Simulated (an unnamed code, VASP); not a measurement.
One calculation of Si, two programs

File POSCAR:

```
Si
1.0
   -3.3273296544      3.3273296544      1.9218805215
    3.3273296544     -3.3273296544      1.9218805215
    3.3273296544      3.3273296544     -1.9218805215
Si
4
Direct
    0.1755654776      0.1755654776      0.3511309552
    0.8244345224      0.8244345224      0.6488690448
    0.1819409215      0.8180590785      0.0000000000
    0.8180590785      0.1819409215      0.0000000000
```

Contents of INCAR.step1:

```
ALGO = Normal ; EDIFF = 1E-4
ENCUT = 520 ; GGA = PE
ISMEAR = 0 ; LASPH = True
LCHARG = False ; LREAL = False
LWAVE = True ; NBANDS = 16
NELM = 80 ; PREC = Accurate
SIGMA = 0.05
```

File INCAR.step2:

```
ALGO = Normal ; EDIFF = 1E-6
ENCUT = 520 ; ISIF = 2
ISMEAR = 0 ; ISTART = 1
LASPH = True ; LCHARG = False
LMIXTAU = True ; LREAL = False
LWAVE = False ; METAGGA = R2SCAN
NBANDS = 16 ; NELM = 80
PREC = Accurate ; SIGMA = 0.05
```

The input KPOINTS:

```
k-points
0
Gamma
  10 10 10
```

Input for the unnamed code:

```yaml
crystal:
  lattice:
    - [-3.3273296544, 3.3273296544, 1.9218805215]
    - [3.3273296544, -3.3273296544, 1.9218805215]
    - [3.3273296544, 3.3273296544, -1.9218805215]
  atoms:
    - { symbol: Si, position: [0.1755654776, 0.1755654776, 0.3511309552] }
    - { symbol: Si, position: [0.8244345224, 0.8244345224, 0.6488690448] }
    - { symbol: Si, position: [0.1819409215, 0.8180590785, 0.0] }
    - { symbol: Si, position: [0.8180590785, 0.1819409215, 0.0] }
basis:
  ecutwfc: 500
kpoints:
  mp_grid: { grid: [10, 10, 10] }
hamiltonian:
  xc: r2scan
scf:
  occupations: { method: gaussian, width: 0.05 }
output:
  forces: true
  stress: true
  eigenvalues: true
```

Change from the starting cell: mode 8 (413.8 1/cm) frozen in, largest displacement +0.030 Å.

Alike in both runs: task single point; functional r2SCAN; k mesh 10 × 10 × 10; occupations gaussian, width 0.05 eV; no spin polarisation.

|  | VASP | unnamed code |
| --- | --- | --- |
| version | VASP 6.6.1 | unnamed code |
| potentials or method | VASP PAW PBE potentials, release 64 (Si) | scalar-relativistic, plane waves, PAW |
| plane-wave cutoff (eV) | 520 | 500 |
| valence electrons in the cell | 16 | 16 |

```tsv
	VASP	unnamed code	unnamed code less VASP
gap on the k mesh at the Fermi level (eV)	0.37	0.35	-0.015
least direct gap on the mesh (eV)	0.47	0.46	-0.012
pressure (GPa)	-0.2	0.1	+0.22
traceless stress, the component that is largest in VASP (GPa)	-0.85	-0.85	-0.008
rms of the force components (eV/Å)	0.306	0.306	-0.0001
```

VASP's potentials were made for PBE, not for r2SCAN. Atom by atom the forces differ by 0.000 eV/Å (rms over components). With one functional, cell and mesh, what is left measures potentials, basis and numerics.

Time and hardware:

|  | unnamed code | VASP |
| --- | --- | --- |
| wall time | 12 s | not given |
| run on | 2 threads | 1 core |
| processor | Intel Xeon Platinum 8488C (Sapphire Rapids) | AMD EPYC 7R13 |
| launch command | `dft run input.yaml --threads 2 --pin off --max-ram 5120MiB --backend cpu --events-out ev --progress --plain --runs-dir out` | `mpirun -np 1 vasp_std > vasp.out` |

Each run was timed once on a shared host, so it is rough. A run may also have computed things that aren't shown. The unnamed code was a development build.
